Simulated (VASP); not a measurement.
Here is a VASP 6.6.1 calculation.

File POSCAR:

```
HW8C8F
1.0
    5.7990000000      0.0000000000      0.0000000000
    0.0000000000      5.6604000000      0.0000000000
    0.0000000000      0.0000000000     18.1850680000
W C F H
8 8 1 1
Direct
    0.0000000000      0.0000000000      0.0549901711
    0.2517847905     -0.0090806303      0.1918387107
    0.0000000000      0.5000000000      0.0549901711
    0.2476806346      0.4902127058      0.1882368545
    0.5000000000      0.0000000000      0.0549901711
    0.7484911192      0.0058653099      0.1960069657
    0.5000000000      0.5000000000      0.0549901711
    0.7542334885      0.4928626952      0.1931419778
   -0.0066563201      0.2462546816      0.1306016563
    0.1602517675      0.2411490354      0.2658609800
   -0.0046904639      0.7566956399      0.1352538247
    0.1181755475      0.7147374744      0.2704141662
    0.5034143818      0.2392940428      0.1322733575
    0.8005000862      0.2309907427      0.2859268934
    0.5060872564      0.7494523355      0.1386247222
    0.8796861528      0.7292417497      0.2674666930
    0.7213829971      0.7831425341      0.3466910324
    0.8491636489      0.0107236238      0.2847006126
```

INCAR.step1

```
SYSTEM = HW8C8F
  PREC = Accurate
  ENCUT = 520
  ISMEAR = -1
  SIGMA = 0.15
  LREAL = Auto
  LASPH = .TRUE.
  NELM = 80
  NBANDS = 91
  GGA = PE
  ALGO = Normal
  EDIFF = 1E-4
  LWAVE = .TRUE.
  LCHARG = .FALSE.
```

File INCAR.step2:

```
SYSTEM = HW8C8F
  PREC = Accurate
  ENCUT = 520
  EDIFF = 1E-7
  ISMEAR = -1
  SIGMA = 0.15
  LREAL = Auto
  LASPH = .TRUE.
  NELM = 80
  ALGO = Normal
  ISIF = 2
  LWAVE = .FALSE.
  LCHARG = .FALSE.
  METAGGA = R2SCAN
  LMIXTAU = .TRUE.
  IVDW = 12
  VDW_S6 = 1.0
  VDW_S8 = 0.78981345
  VDW_A1 = 0.49484001
  VDW_A2 = 5.73083694
  NBANDS = 91
  ISTART = 1
```

File KPOINTS:

```
Automatic mesh
0
G
  3 3 1
  0 0 0
```

Potentials or basis: VASP PAW PBE potentials, release 64 (W_sv, C, F, H).

The run is started by

```sh
$ cat potpaw_PBE.64/W_sv/POTCAR potpaw_PBE.64/C/POTCAR potpaw_PBE.64/F/POTCAR potpaw_PBE.64/H/POTCAR > POTCAR
$ cp INCAR.step1 INCAR
$ mpirun -np 1 vasp_std > vasp.out
$ cp INCAR.step2 INCAR
$ mpirun -np 1 vasp_std > vasp.out
```

**Question.** Estimate the band gap on the k mesh.

**Answer.** Zero (bands 76 and 77 overlap by 0.12 eV).

**Question.** Predict the largest force.

**Answer.** 4.272 eV/Å.

**Question.** Estimate the dispersion energy per atom.

**Answer.** -0.100 eV.

Forces on the atoms (eV/Å):
```
W    0.001 -0.642 -1.705
W   -0.389  0.026 -0.493
W   -0.040  0.694 -1.310
W    0.010  0.531  0.476
W    0.105 -1.114 -1.171
W   -0.008 -0.926 -3.437
W    0.165  0.211 -0.628
W   -0.253 -1.306 -1.169
C   -0.196  0.331  2.911
C   -2.532 -0.217 -0.017
C    0.147 -0.615  0.801
C   -0.216  0.247 -0.596
C   -0.377  1.152  2.743
C    2.437  0.496 -2.181
C    0.118 -0.541  1.137
C   -0.126  0.784  4.198
F    1.231 -0.884 -1.793
H   -0.075  1.775  2.234
```

Caveat: the k points lie up to 0.37 Å⁻¹ apart; there is no dipole correction, which matters where the two faces differ; the PAW data sets were made with another functional, which shifts forces and pressure a little; spin-orbit coupling is left out, which moves the levels of the heavy elements.

Cost: the r2SCAN+D3(BJ) single point behind this (18 atoms in its input) needed 18 min of wall time on one MPI rank of Intel Xeon 6975P-C (Granite Rapids). The host was shared, so the time is rough.
